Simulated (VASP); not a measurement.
# CsH (P6_3/mmc) in VASP: notebook

The runs below take CsH through single point, with PBE.

Everything below comes from runs of VASP 6.6.1. Logs are shortened: lines on timing, memory, paths and dates and some standing lists are left out, and cuts for length are marked.

## (1) The cell of the first run

It takes space group P6_3/mmc (No. 194, hexagonal). The conventional cell has a = 5.339 Å, b = 5.339 Å, c = 6.352 Å, α = 90.00°, β = 90.00°, γ = 120.00°. Within 4.1 Å of Cs (site symmetry -6m2) lie 5 H at 3.08 to 3.18 Å. Within 4.1 Å of H (site symmetry -6m2) lie 5 Cs at 3.08 to 3.18 Å.

## (2) Single point, PBE

INCAR reads:

```
SYSTEM = CsH
ALGO = Normal
EDIFF = 1E-6
ENCUT = 500
GGA = PE
GGA_COMPAT = .FALSE.
ISIF = 2
ISMEAR = 0
LASPH = .TRUE.
LCHARG = .TRUE.
LELF = .TRUE.
LREAL = .FALSE.
LVHAR = .TRUE.
LWAVE = .FALSE.
NBANDS = 18
NELM = 120
PREC = Accurate
SIGMA = 0.01
```

KPOINTS reads:

```
k-points
0
G
  6 6 2
  0 0 0
```

POSCAR reads:

```
CsH
1.0
    5.3394202638      0.0000000000      0.0000000000
   -2.6697101319      4.6240735900      0.0000000000
    0.0000000000      0.0000000000      6.3516047685
Cs H
2 2
Direct
    0.3333333333      0.6666666667     -0.0624994641
    0.6666666667      0.3333333333      0.4375005359
    0.3333333333      0.6666666667      0.4374994641
    0.6666666667      0.3333333333      0.9374994641
```

Potentials or basis: VASP PAW PBE potentials, release 64 (Cs_sv, H).

The run is started by

```console
> cat potpaw_PBE.64/Cs_sv/POTCAR potpaw_PBE.64/H/POTCAR > POTCAR
> mpirun -np 1 vasp_std > vasp.out
```

OUTCAR:

```text
SYSTEM = CsH
   EDIFF = 1E-6
   ENCUT = 500
   GGA = PE
   ISIF = 2
   ISMEAR = 0
   LASPH = .TRUE.
   LREAL = .FALSE.
   NELM = 120
   PREC = Accurate

 ion  position               nearest neighbor table
   1  0.333  0.667  0.938-
   2  0.667  0.333  0.438-
   3  0.333  0.667  0.437-
   4  0.667  0.333  0.937-

  LATTYP: Found a hexagonal cell.
 ALAT       =     5.3394202638
 C/A-ratio  =     1.1895682405

  Lattice vectors:

 A1 = (   5.3394202638,   0.0000000000,   0.0000000000)
 A2 = (  -2.6697101319,   4.6240735900,   0.0000000000)
 A3 = (   0.0000000000,   0.0000000000,   6.3516047685)

Analysis of symmetry for initial positions (statically):
=====================================================================
 Subroutine PRICEL returns:
 Original cell was already a primitive cell.

 Routine SETGRP: Setting up the symmetry group for a
 hexagonal supercell.

 Subroutine GETGRP returns: Found 24 space group operations
 (whereof  6 operations were pure point group operations)
 out of a pool of 24 trial point group operations.

The static configuration has the point symmetry C_3v.
 The point group associated with its full space group is D_6h.

Analysis of symmetry for dynamics (positions and initial velocities):
=====================================================================
 Subroutine PRICEL returns:
 Original cell was already a primitive cell.

 Routine SETGRP: Setting up the symmetry group for a
 hexagonal supercell.

 Subroutine GETGRP returns: Found 24 space group operations
 (whereof  6 operations were pure point group operations)
 out of a pool of 24 trial point group operations.

The dynamic configuration has the point symmetry C_3v.
 The point group associated with its full space group is D_6h.

 Subroutine INISYM returns: Found 24 space group operations
 (whereof  6 operations are pure point group operations),
 and found     1 'primitive' translations

----------------------------------------------------------------------------------------

                                     Primitive cell

  volume of cell :     156.8203

  direct lattice vectors                    reciprocal lattice vectors
     5.339420264  0.000000000  0.000000000     0.187286250  0.108129767  0.000000000
    -2.669710132  4.624073590  0.000000000     0.000000000  0.216259534  0.000000000
     0.000000000  0.000000000  6.351604768     0.000000000  0.000000000  0.157440527

  length of vectors
     5.339420264  5.339420264  6.351604768     0.216259534  0.216259534  0.157440527

  position of ions in fractional coordinates (direct lattice)
     0.333333333  0.666666667  0.937500536
     0.666666667  0.333333333  0.437500536
     0.333333333  0.666666667  0.437499464
     0.666666667  0.333333333  0.937499464

  ion indices of the primitive-cell ions
   primitive index   ion index
                 1           1
                 2           2
                 3           3
                 4           4

----------------------------------------------------------------------------------------

 KPOINTS: k-points

Automatic generation of k-mesh.
 Grid dimensions read from file:
 generate k-points for:    6    6    2

 Generating k-lattice:

  Cartesian coordinates                     Fractional coordinates (reciprocal lattice)
     0.031214375  0.018021628  0.000000000     0.166666667  0.000000000  0.000000000
     0.000000000  0.036043256  0.000000000     0.000000000  0.166666667  0.000000000
     0.000000000  0.000000000  0.078720263     0.000000000  0.000000000  0.500000000

  Length of vectors
     0.036043256  0.036043256  0.078720263

  Shift w.r.t. Gamma in fractional coordinates (k-lattice)
     0.000000000  0.000000000  0.000000000

 Subroutine IBZKPT returns following result:
 ===========================================

 Found     14 irreducible k-points:

 Following reciprocal coordinates:
            Coordinates               Weight
  0.000000  0.000000  0.000000      1.000000
  0.166667  0.000000  0.000000      6.000000
  0.333333  0.000000  0.000000      6.000000
  0.500000  0.000000  0.000000      3.000000
  0.166667  0.166667  0.000000      6.000000
  0.333333  0.166667  0.000000     12.000000
  0.333333  0.333333  0.000000      2.000000
  0.000000  0.000000  0.500000      1.000000
  0.166667  0.000000  0.500000      6.000000
  0.333333  0.000000  0.500000      6.000000
  0.500000  0.000000  0.500000      3.000000
  0.166667  0.166667  0.500000      6.000000
  0.333333  0.166667  0.500000     12.000000
  0.333333  0.333333  0.500000      2.000000
   k-points           NKPTS =     14   k-points in BZ     NKDIM =     14   number of bands    NBANDS=     18
   number of dos      NEDOS =    301   number of ions     NIONS =      4
   total plane-waves  NPLWV =  76800
   dimension x,y,z NGX =    40 NGY =   40 NGZ =   48
   dimension x,y,z NGXF=    80 NGYF=   80 NGZF=   96
   ions per type =               2   2
   NGX,Y,Z   is equivalent  to a cutoff of  12.45, 12.45, 12.56 a.u.
   NGXF,Y,Z  is equivalent  to a cutoff of  24.91, 24.91, 25.13 a.u.
 SYSTEM =  CsH
   PREC   = accura    normal or accurate (medium, high low for compatibility)
   ISTART =      0    job   : 0-new  1-cont  2-samecut
   ICHARG =      2    charge: 1-file 2-atom 10-const
   ISPIN  =      1    spin polarized calculation?
   LNONCOLLINEAR =      F non collinear calculations
   LSORBIT =      F    spin-orbit coupling
   LASPH  =      T    aspherical Exc in radial PAW
   ENCUT  =  500.0 eV  36.75 Ry    6.06 a.u.   9.73  9.73 11.58*2*pi/ulx,y,z
   NELM   =    120;   NELMIN=  2; NELMDL= -5     # of ELM steps
   EDIFF  = 0.1E-05   stopping-criterion for ELM
   LREAL  =      F    real-space projection
   EDIFFG = 0.1E-04   stopping-criterion for IOM
   NSW    =      0    number of steps for IOM
   IBRION =     -1    ionic relax: 0-MD 1-quasi-New 2-CG
   NFREE  =      0    steps in history (QN), initial steepest desc. (CG)
   ISIF   =      2    stress and relaxation
   ISYM   =      2    0-nonsym 1-usesym 2-fastsym
   POTIM  = 0.5000    time-step for ionic-motion
   TEBEG  =    0.0;   TEEND  =   0.0 temperature during run
   PSTRESS=    0.0 pullay stress
   NELECT =      20.0000    total number of electrons
   NUPDOWN=      -1.0000    fix difference up-down
   EMIN   =  10.00;   EMAX   =-10.00  energy-range for DOS
   EFERMI =   0.00;   METHOD = LEGACY
   ISMEAR =     0;   SIGMA  =   0.01  broadening in eV -4-tet -1-fermi 0-gaus
   EFERMI_NEDOS =   21; number of points for ismear=-14 and -15
   IALGO  =     38    algorithm
   IMIX   =      4    mixing-type and parameters
     AMIX     =   0.40;   BMIX     =  1.00
     AMIX_MAG =   1.60;   BMIX_MAG =  1.00
  volume/ion in A,a.u.               =      39.21       264.57
  Fermi-wavevector in a.u.,A,eV,Ry     =   0.824045  1.557219  9.239030  0.679050
  Thomas-Fermi vector in A             =   1.935661
   LORBIT       =      0    0 simple, 1 ext, 2 COOP (PROOUT), +10 PAW based schemes
   GGA     = PE    functional components
   LHFCALC =     F    Hartree Fock is set to
   AEXX    =    0.0000 exact exchange contribution
   IVDW    =     0    specifies the selected vdW correction
   LEPSILON=     F    determine dielectric tensor
   LRPA    =     F    only Hartree local field effects (RPA)
 non-spin polarized calculation
 Gauss-broadening in eV      SIGMA  =   0.01
  energy-cutoff  :      500.00
  volume of cell :      156.82
 maximum number of plane-waves:      3996
 NGX is ok and might be reduce to    40
   NGX = 19   NGY = 19   NGZ = 23

 number of electron      19.9999997 magnetization

 Free energy of the ion-electron system (eV)
  ---------------------------------------------------
  ext. energy  EPLUGINS =         0.00000000
  ---------------------------------------------------
  free energy    TOTEN  =        -8.98184358 eV

  energy without entropy =       -8.98184358  energy(sigma->0) =       -8.98184358

 E-fermi :  -0.5845     XC(G=0):  -6.3455

 val. band max:       -0.6352733222   @ k =   0.3333   0.3333   0.5000
 cond. band min:       2.3346337391   @ k =   0.3333   0.0000   0.0000
 fundamental gap:      2.9699070613
 Fermi energy:        -0.5845197783

 k-point     1 :       0.0000    0.0000    0.0000
  band No.  band energies     occupation
      1     -21.8846      2.00000
      2     -21.7910      2.00000
      3      -8.9932      2.00000
      4      -8.7331      2.00000
      5      -8.7331      2.00000
      6      -8.5228      2.00000
[... 10 lines left out ...]
     17       4.6677      0.00000
     18       5.0810      0.00000

 k-point     2 :       0.1667    0.0000    0.0000
  band No.  band energies     occupation
      1     -21.8776      2.00000
      2     -21.7950      2.00000
      3      -8.9550      2.00000
      4      -8.7722      2.00000
      5      -8.7570      2.00000
      6      -8.5747      2.00000
[... 10 lines left out ...]
     17       4.9266      0.00000
     18       5.0970      0.00000

 k-point     3 :       0.3333    0.0000    0.0000
  band No.  band energies     occupation
      1     -21.8601      2.00000
      2     -21.8061      2.00000
      3      -8.8568      2.00000
      4      -8.8528      2.00000
      5      -8.7993      2.00000
      6      -8.6684      2.00000
[... 10 lines left out ...]
     17       5.5382      0.00000
     18       6.0937      0.00000

 k-point     4 :       0.5000    0.0000    0.0000
  band No.  band energies     occupation
      1     -21.8471      2.00000
      2     -21.8160      2.00000
      3      -8.8943      2.00000
      4      -8.8186      2.00000
      5      -8.7781      2.00000
      6      -8.7106      2.00000
[... 165 lines left out ...]
      4      -8.9473      2.00000
      5      -8.6630      2.00000
      6      -8.6630      2.00000
[... 10 lines left out ...]
     17       6.2525      0.00000
     18       6.2525      0.00000

 k-point    13 :       0.3333    0.1667    0.5000
  band No.  band energies     occupation
      1     -21.8311      2.00000
      2     -21.8311      2.00000
      3      -9.0217      2.00000
      4      -9.0217      2.00000
      5      -8.6939      2.00000
      6      -8.6939      2.00000
[... 10 lines left out ...]
     17       6.0581      0.00000
     18       6.0581      0.00000

 k-point    14 :       0.3333    0.3333    0.5000
  band No.  band energies     occupation
      1     -21.8303      2.00000
      2     -21.8303      2.00000
      3      -9.0307      2.00000
      4      -9.0307      2.00000
      5      -8.7276      2.00000
      6      -8.7276      2.00000
[... 10 lines left out ...]
     17       5.3727      0.00000
     18       5.3727      0.00000

------------------------ aborting loop because EDIFF is reached ----------------------------------------

  FORCE on cell =-STRESS in cart. coord.  units (eV):
  Direction    XX          YY          ZZ          XY          YZ          ZX
  --------------------------------------------------------------------------------------
  -------------------------------------------------------------------------------------
  Total        0.0352056      0.0352056      0.4953438      0.0000000      0.0000000      0.0000000
  in kB        0.3596835      0.3596835      5.0607517      0.0000000      0.0000000      0.0000000
  external PRESSURE =       1.9267062 kB  Pullay stress =       0.0000000 kB

 VOLUME and BASIS-vectors are now :
 -----------------------------------------------------------------------------
  energy-cutoff  :      500.00
  volume of cell :      156.82
      direct lattice vectors                 reciprocal lattice vectors
     5.339420264  0.000000000  0.000000000     0.187286250  0.108129767  0.000000000
    -2.669710132  4.624073590  0.000000000     0.000000000  0.216259534  0.000000000
     0.000000000  0.000000000  6.351604768     0.000000000  0.000000000  0.157440527

 POSITION                                       TOTAL-FORCE (eV/Angst)
 -----------------------------------------------------------------------------------
     -0.00000      3.08272      5.95463         0.000000     -0.000000      0.000000
      2.66971      1.54136      2.77883        -0.000000      0.000000      0.000000
     -0.00000      3.08272      2.77882         0.000000      0.000000      0.000000
      2.66971      1.54136      5.95463         0.000000     -0.000000     -0.000000
 -----------------------------------------------------------------------------------
    total drift:                               -0.000000      0.000000      0.000591

  FREE ENERGIE OF THE ION-ELECTRON SYSTEM (eV)
  ---------------------------------------------------
  free  energy   TOTEN  =        -8.9818435831 eV

  energy  without entropy=       -8.9818435831  energy(sigma->0) =       -8.98184358
```

Run time: 80 s. Hardware: 1 thread of Intel Xeon 8259CL, shared host; peak memory 0.25 GiB.

Results:

| Item | Value |
| --- | --- |
| Free energy | -8.9818 eV |
| Pressure | 0.2 GPa |
| Band gap on the k mesh | 2.97 eV (least direct gap 3.07 eV) |

Stress tensor (GPa, compression positive):
```
0.04 0.00 0.00
0.00 0.04 0.00
0.00 0.00 0.51
```

Caveat: the k points lie up to 0.49 Å⁻¹ apart; the structure was generated, so it needn't be the stable form of CsH; spin-orbit coupling is left out, which moves the levels of the heavy elements. A k mesh can miss the band edges.

## (3) Single point, PBE

INCAR reads:

```
PREC = Accurate
ENCUT = 500
EDIFF = 1E-6
ISMEAR = 0
SIGMA = 0.01
LREAL = False
LASPH = True
NELM = 120
ALGO = Normal
ISIF = 2
LWAVE = False
LCHARG = False
GGA = PE
NBANDS = 18
GGA_COMPAT = False
```

KPOINTS reads:

```
Automatic mesh
0
Gamma
  6 6 2
```

POSCAR is that of step 2.

Potentials or basis: VASP PAW PBE potentials, release 64 (Cs_sv, H).

The run is started by

```console
> cat potpaw_PBE.64/Cs_sv/POTCAR potpaw_PBE.64/H/POTCAR > POTCAR
> mpirun -np 1 vasp_std > vasp.out
```

OUTCAR:

```text
PREC = Accurate
   ENCUT = 500
   EDIFF = 1E-6
   ISMEAR = 0
   LREAL = False
   LASPH = True
   NELM = 120
   ISIF = 2
   GGA = PE

 ion  position               nearest neighbor table
   1  0.333  0.667  0.938-
   2  0.667  0.333  0.438-
   3  0.333  0.667  0.437-
   4  0.667  0.333  0.937-

  LATTYP: Found a hexagonal cell.
 ALAT       =     5.3394202638
 C/A-ratio  =     1.1895682405
[... 479 lines left out ...]

  FORCE on cell =-STRESS in cart. coord.  units (eV):
  Direction    XX          YY          ZZ          XY          YZ          ZX
  --------------------------------------------------------------------------------------
  -------------------------------------------------------------------------------------
  Total        0.0352056      0.0352056      0.4953438      0.0000000      0.0000000      0.0000000
  in kB        0.3596835      0.3596835      5.0607517      0.0000000      0.0000000      0.0000000
  external PRESSURE =       1.9267062 kB  Pullay stress =       0.0000000 kB

 VOLUME and BASIS-vectors are now :
 -----------------------------------------------------------------------------
  energy-cutoff  :      500.00
  volume of cell :      156.82
      direct lattice vectors                 reciprocal lattice vectors
     5.339420264  0.000000000  0.000000000     0.187286250  0.108129767  0.000000000
    -2.669710132  4.624073590  0.000000000     0.000000000  0.216259534  0.000000000
     0.000000000  0.000000000  6.351604768     0.000000000  0.000000000  0.157440527

 POSITION                                       TOTAL-FORCE (eV/Angst)
 -----------------------------------------------------------------------------------
     -0.00000      3.08272      5.95463         0.000000     -0.000000      0.000000
      2.66971      1.54136      2.77883        -0.000000      0.000000      0.000000
     -0.00000      3.08272      2.77882         0.000000      0.000000      0.000000
      2.66971      1.54136      5.95463         0.000000     -0.000000     -0.000000
 -----------------------------------------------------------------------------------
    total drift:                               -0.000000      0.000000      0.000591

  FREE ENERGIE OF THE ION-ELECTRON SYSTEM (eV)
  ---------------------------------------------------
  free  energy   TOTEN  =        -8.9818435831 eV

  energy  without entropy=       -8.9818435831  energy(sigma->0) =       -8.98184358
```

OSZICAR:

```text
N       E                     dE             d eps       ncg     rms          rms(c)
DAV:   1     0.127616993336E+03    0.12762E+03   -0.73374E+03   504   0.842E+02
DAV:   2     0.295668060457E+01   -0.12466E+03   -0.11988E+03   628   0.154E+02
DAV:   3    -0.107592460308E+02   -0.13716E+02   -0.13689E+02   596   0.603E+01
DAV:   4    -0.109351291782E+02   -0.17588E+00   -0.17585E+00   656   0.796E+00
DAV:   5    -0.109363321985E+02   -0.12030E-02   -0.12028E-02   616   0.638E-01    0.560E+00
DAV:   6    -0.928316928808E+01    0.16532E+01   -0.18812E+00   530   0.385E+00    0.239E+00
DAV:   7    -0.891235691800E+01    0.37081E+00   -0.22800E+00   550   0.367E+00    0.111E+00
DAV:   8    -0.900184396823E+01   -0.89487E-01   -0.27380E-01   538   0.172E+00    0.742E-01
DAV:   9    -0.897883351205E+01    0.23010E-01   -0.12758E-01   544   0.979E-01    0.129E-01
DAV:  10    -0.898346570519E+01   -0.46322E-02   -0.18745E-02   558   0.417E-01    0.273E-01
DAV:  11    -0.898226823973E+01    0.11975E-02   -0.29167E-03   536   0.176E-01    0.115E-01
DAV:  12    -0.898182623185E+01    0.44201E-03   -0.24607E-03   564   0.134E-01    0.652E-03
DAV:  13    -0.898184224513E+01   -0.16013E-04   -0.84975E-05   536   0.329E-02    0.263E-03
DAV:  14    -0.898184478998E+01   -0.25449E-05   -0.35629E-06   504   0.640E-03    0.480E-03
DAV:  15    -0.898184363464E+01    0.11553E-05   -0.39926E-06   440   0.547E-03    0.202E-04
DAV:  16    -0.898184358310E+01    0.51540E-07   -0.30904E-07   324   0.213E-03
   1 F= -.89818436E+01 E0= -.89818436E+01  d E =-.203734E-14
```

stdout:

```text
POSCAR found type information on POSCAR CsH
 POSCAR found :  2 types and       4 ions
 scaLAPACK will be used
 LDA part: xc-table for (Slater+PW92), standard interpolation
 POSCAR, INCAR and KPOINTS ok, starting setup
 FFT: planning ... GRIDC
 FFT: planning ... GRID_SOFT
 FFT: planning ... GRID
 WAVECAR not read
 entering main loop
```

Run time: 70 s. Hardware: 1 thread of Intel Xeon 8259CL, shared host; peak memory 0.25 GiB.

What came out:

| Quantity | Value |
| --- | --- |
| Free energy | -8.9818 eV |
| Pressure | 0.2 GPa |
| Band gap on the k mesh | 2.97 eV (least direct gap 3.07 eV) |

Levels at points of the mesh, in eV from the valence-band top:
```csv
k point,band 7,band 8,band 9,band 10,band 11,band 12,band 13,band 14
"(0.00, 0.00, 0.00)",-7.89,-7.73,-1.30,-0.78,4.18,4.47,4.47,5.27
"(0.50, 0.00, 0.00)",-7.94,-7.87,-0.57,-0.45,3.01,3.94,4.57,5.07
"(0.00, 0.00, 0.50)",-7.99,-7.99,-0.59,-0.59,4.22,4.22,4.25,4.25
"(0.50, 0.00, 0.50)",-7.82,-7.82,-0.08,-0.08,2.99,2.99,4.87,4.87
```

Caveat: the k points lie up to 0.49 Å⁻¹ apart; the structure was generated, so it needn't be the stable form of CsH; spin-orbit coupling is left out, which moves the levels of the heavy elements. A k mesh can miss the band edges.
